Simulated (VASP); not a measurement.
Input of a VASP 6.6.1 run:

Contents of INCAR:

```
SYSTEM = GaN
ALGO = Normal
EDIFF = 1E-6
ENCUT = 520
GGA = PE
ISIF = 2
ISMEAR = 0
ISYM = 0
LASPH = .TRUE.
LCHARG = .FALSE.
LREAL = .FALSE.
LWAVE = .FALSE.
NBANDS = 36
NELM = 80
PREC = Accurate
SIGMA = 0.05
```

File KPOINTS:

```
k-points
0
G
  10 10 4
  0 0 0
```

The input POSCAR:

```
GaN
1.0
    2.2742384928     -2.2742384928      0.0000000000
    2.2742384928      0.0000000000     -2.2742384928
    7.5807949759      3.0323179903      3.0323179903
Ga N
3 3
Direct
    0.4722000000     -0.5278000000      0.7917000000
    0.0277555556      0.0277555556      0.4583666667
    0.5833111111      0.5833111111      0.1250333333
    0.0833111111      0.0833111111      0.8750333333
    0.6388666667     -0.3611333333      0.5417000000
    0.1944222222      0.1944222222      0.2083666667
```

Potentials or basis: VASP PAW PBE potentials, release 64 (Ga_d, N).

The run is started by

```sh
$ cat potpaw_PBE.64/Ga_d/POTCAR potpaw_PBE.64/N/POTCAR > POTCAR
$ mpirun -np 1 vasp_std > vasp.out
```

Problem. Predict the band gap on the k mesh.

Solution. 0.93 eV.

Problem. What does it give for the largest force?

Solution. 0.500 eV/Å.

Stress tensor (GPa, compression positive):
```
-2.64  1.82  1.82
 1.82 -2.64  1.82
 1.82  1.82 -2.64
```

Caveat: the cell differs from its parent crystal (layers slid over each other).

Run time: the PBE single point behind this (6 atoms in its input) took 9.2 min on one MPI rank of Intel Xeon 8259CL. The host was shared with other jobs, which can slow a run.
